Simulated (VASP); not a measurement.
A run of VASP 6.6.1 is set up as follows.

INCAR

```
ALGO = Normal
EDIFF = 1E-6
ENCUT = 400
GGA = PS
GGA_COMPAT = False
ISIF = 2
ISMEAR = -1
LASPH = True
LCHARG = True
LELF = True
LREAL = False
LVHAR = True
LWAVE = False
NBANDS = 86
NELM = 120
PREC = Accurate
SIGMA = 0.1
```

File KPOINTS:

```
k-points
0
Gamma
  2 2 2
```

The input POSCAR:

```
K16H
1.0
   10.4600000000      0.0000000000      0.0000000000
    0.0000000000     10.4600000000      0.0000000000
    0.0000000000      0.0000000000     10.4600000000
K H
16 1
Direct
    0.0221431166     -0.0331621415     -0.0000868069
    0.4870525813      0.0063931166      0.0001685468
    0.0130304971      0.5430268642     -0.0000075526
    0.0041129063     -0.0088127151      0.5001533461
    0.2367874761      0.2587666348      0.2456498088
    0.5084302103      0.4921529637      0.0002795411
    0.4895196941      0.0154020076      0.5000122371
    0.7659234226      0.2436942639      0.2388067878
   -0.0107799235      0.5116691205      0.5000735182
    0.2556965583      0.7450971319      0.2363602294
    0.2369596558      0.2588257170      0.7544957935
    0.5035247610      0.4881759082      0.4999348948
    0.7321057361      0.7597337476      0.2513259082
    0.7657673996      0.2437732314      0.7613331740
    0.2557913002      0.7449975143      0.7637798279
    0.7319755258      0.7596433078      0.7488899618
    0.1609660612      0.7538893881      0.0001173996
```

Potentials or basis: VASP PAW PBE potentials, release 64 (K_sv, H).

Command:

```sh
$ cat potpaw_PBE.64/K_sv/POTCAR potpaw_PBE.64/H/POTCAR > POTCAR
$ mpirun -np 1 vasp_std > vasp.out
```

(1) Estimate the largest force.

(2) What does it give for the pressure?

(3) Predict the band gap on the k mesh.

Answers

(1) 0.029 eV/Å.

(2) -0.1 GPa.

(3) zero (an odd number of electrons rules out a gap without spin polarisation).

Caveat: the PAW data sets were made with another functional, which shifts forces and pressure a little.

A run of the PBEsol single point behind this (17 atoms in its input) needed 13 min of wall time on one MPI rank of Intel Xeon Platinum 8259CL (Skylake/Cascade Lake). The host was shared with other jobs.
